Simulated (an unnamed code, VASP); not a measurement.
**One calculation of P4C, two programs**

```xyz
5
Lattice="-2.6994 2.6994 2.9171 2.6994 -2.6994 2.9171 2.6994 2.6994 -2.9171" Properties=species:S:1:pos:R:3 pbc="T T T"
P     1.5706    3.0646   -1.3851
P     1.1288   -0.3652    1.5320
P     2.3342    1.5706    1.3851
P     0.3652    1.1288    4.3022
C     0.0000    0.0000    0.0000
```

Alike in both runs: task relaxation of cell and atoms; functional PBE; k mesh 10 × 10 × 10; occupations gaussian, width 0.02 eV; no spin polarisation.

|  | VASP | unnamed code |
| --- | --- | --- |
| version | VASP 6.6.1 | unnamed code |
| potentials or method | VASP PAW PBE potentials, release 64 (P, C) | scalar-relativistic, plane waves, PAW |
| plane-wave cutoff (eV) | 600 | 420 |
| valence electrons in the cell | 24 | 24 |

|  | VASP | unnamed code | unnamed code less VASP |
| --- | --- | --- | --- |
| gap on the k mesh at the Fermi level, each at its own relaxed structure (eV) | 0.39 | 0.36 | -0.023 |
| relaxed volume (Å³/atom) | 16.93 | 16.98 | +0.056 |
| relaxed length of the cell vector where the two differ most in proportion (Å) | 4.799 | 4.804 | +0.0049 |

How long it took:

|  | VASP | unnamed code |
| --- | --- | --- |
| wall time | not given | 78 s |
| run on | 1 core | 1 thread |
| processor | virtual AMD Turin | Intel Xeon 6975P-C (Granite Rapids) |
| launch command | `mpirun -np 1 vasp_std > vasp.out` | `dft run input.yaml --threads 1 --pin off --max-ram 2560MiB --backend cpu --events-out ev --progress --plain --runs-dir out` |

Each time is that of a single run on a host shared with other jobs, which can slow it. The unnamed code's time covers its whole relaxation, of 6 steps. The unnamed code was a development build. These times show the scale of the cost.
